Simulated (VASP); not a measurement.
Wanted: the native input for a VASP 6.6.1 run.

```
Task                               : single point
Functional                         : r2SCANh
Potentials or basis                : VASP PAW PBE potentials, release 64 (Zn, S)
Cutoff                             : 520 eV
k mesh                             : 5 × 5 × 5
Occupations                        : fermi-dirac, width 0.05 eV
Spin                               : no spin polarisation
Dipole correction                  : no
Grid for exact exchange (PRECFOCK) : Normal
Further INCAR settings             : ALGO = Normal; EDIFF = 1e-06; NBANDS = 16
Share of exact exchange            : 0.1
```

The system is ZnS.

```xyz
2
Lattice="0.0000 2.6839 2.6839 2.6839 0.0000 2.6839 2.6839 2.6839 0.0000" Properties=species:S:1:pos:R:3 pbc="T T T"
Zn    4.0258    4.0258    4.0258
S     0.0000    0.0000    0.0000
```

These files were run (other wordings do the same):

POSCAR

```
ZnS
1.0
    0.0000000000      2.6838652254      2.6838652254
    2.6838652254      0.0000000000      2.6838652254
    2.6838652254      2.6838652254      0.0000000000
Zn S
1 1
Direct
    0.7500000000      0.7500000000      0.7500000000
    0.0000000000      0.0000000000      0.0000000000
```

INCAR.step1

```
SYSTEM = ZnS
  PREC = Accurate
  ENCUT = 520
  EDIFF = 1E-5
  ISMEAR = -1
  SIGMA = 0.05
  LREAL = .FALSE.
  LASPH = .TRUE.
  NELM = 80
  ALGO = Normal
  ISIF = 2
  LWAVE = .TRUE.
  LCHARG = .FALSE.
  GGA = PE
  NBANDS = 16
```

INCAR.step2

```
SYSTEM = ZnS
  PREC = Accurate
  ENCUT = 520
  EDIFF = 1E-6
  ISMEAR = -1
  SIGMA = 0.05
  LREAL = .FALSE.
  LASPH = .TRUE.
  NELM = 80
  ALGO = Normal
  ISIF = 2
  LWAVE = .FALSE.
  LCHARG = .FALSE.
  METAGGA = R2SCAN
  LHFCALC = .TRUE.
  AEXX = 0.1
  LMIXTAU = .TRUE.
  PRECFOCK = Normal
  ISTART = 1
  NBANDS = 16
```

KPOINTS

```
Automatic mesh
0
G
  5 5 5
  0 0 0
```

Potentials or basis: VASP PAW PBE potentials, release 64 (Zn, S).

Command:

```sh
$ cat potpaw_PBE.64/Zn/POTCAR potpaw_PBE.64/S/POTCAR > POTCAR
$ cp INCAR.step1 INCAR
$ mpirun -np 1 vasp_std > vasp.out
$ cp INCAR.step2 INCAR
$ mpirun -np 1 vasp_std > vasp.out
```

It gave:

| Quantity | Value |
| --- | --- |
| Pressure | 1.1 GPa |
| Band gap on the k mesh | 3.45 eV |

Caveat: the PAW data sets were made with another functional, which shifts forces and pressure a little.

Wall time 27 min on 1 thread of Intel(R) Xeon(R) Platinum 8375C CPU @ 2.90GHz (Ice Lake) (shared host), peak memory 0.17 GiB.
